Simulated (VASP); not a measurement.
Runs of VASP 6.6.1 on YN. The structure is that of space group F-43m (No. 216), or close to it. The cells are those of the table. 

| level | potentials or basis | cell | cutoff (eV) | gap on the mesh (eV) | pressure (GPa) |
| --- | --- | --- | --- | --- | --- |
| PBE | VASP PAW PBE potentials, release 64 (Y_sv, N) | a = 3.733 Å, angles 60.0°, 2 atoms | 600 | 2.11 | -0.3 |
| LDA | VASP PAW LDA potentials, release 64 (Y_sv, N) | a = 3.818 Å, angles 60.0°, 2 atoms | 600 | 1.87 | -12.1 |
| PBE | VASP PAW PBE potentials, release 64 (Y_sv, N) | a = 3.668 Å, angles 60.0°, 2 atoms | 600 | 2.24 | (c) |
| PBE | VASP PAW PBE potentials, release 64 (Y_sv, N) | a = 3.770 Å, angles 60.0°, 2 atoms | 600 | (a) | -3.4 |
| BLYP | VASP PAW PBE potentials, release 64 (Y_sv, N) | a = 3.769 Å, angles 60.0°, 2 atoms | 600 | 2.26 | -0.1 |
| PBEsol | VASP PAW PBE potentials, release 64 (Y_sv, N) | a = 3.818 Å, angles 60.0°, 2 atoms | 600 | 1.84 | -9.8 |
| r2SCAN | VASP PAW PBE potentials, release 64 (Y_sv, N) | a = 3.668 Å, angles 60.0°, 2 atoms | 660 | 2.71 | (b) |
| r2SCAN | VASP PAW PBE potentials, release 64 (Y_sv, N) | a = 3.694 Å, angles 60.0°, 2 atoms | 660 | 2.65 | 3.0 |

Alike in all rows: task single point; no spin polarisation; k mesh 9 × 9 × 9; smearing fermi-dirac 0.05 eV.

Fill in the values left out.

(a) 2.03; (b) 5.9; (c) 6.2.

Caveats: an odd mesh through Γ misses points on the zone boundary, where band edges can lie; the PAW data sets were made with another functional, which shifts forces and pressure a little (at least some runs); the cell stands under tension (at least some runs); the cell stands under pressure (at least some runs).

A k mesh can miss the band edges, and the runs leave out spin-orbit coupling on Y.

Wall-clock times with 2 atoms in the input: LDA single point, 11 s; PBEsol single point, 11 s; PBE single point (3 runs), 25 to 39 s each; r2SCAN single point (2 runs), 48 to 49 s each; BLYP single point, 59 s. They ran on one MPI rank of AMD EPYC 9R45 (Zen 5) or Intel Xeon Platinum 8488C (Sapphire Rapids). Launch command: `mpirun -np 1 vasp_std > vasp.out`. The times give a sense of scale, and aren't a controlled comparison. The hosts were shared with other jobs.
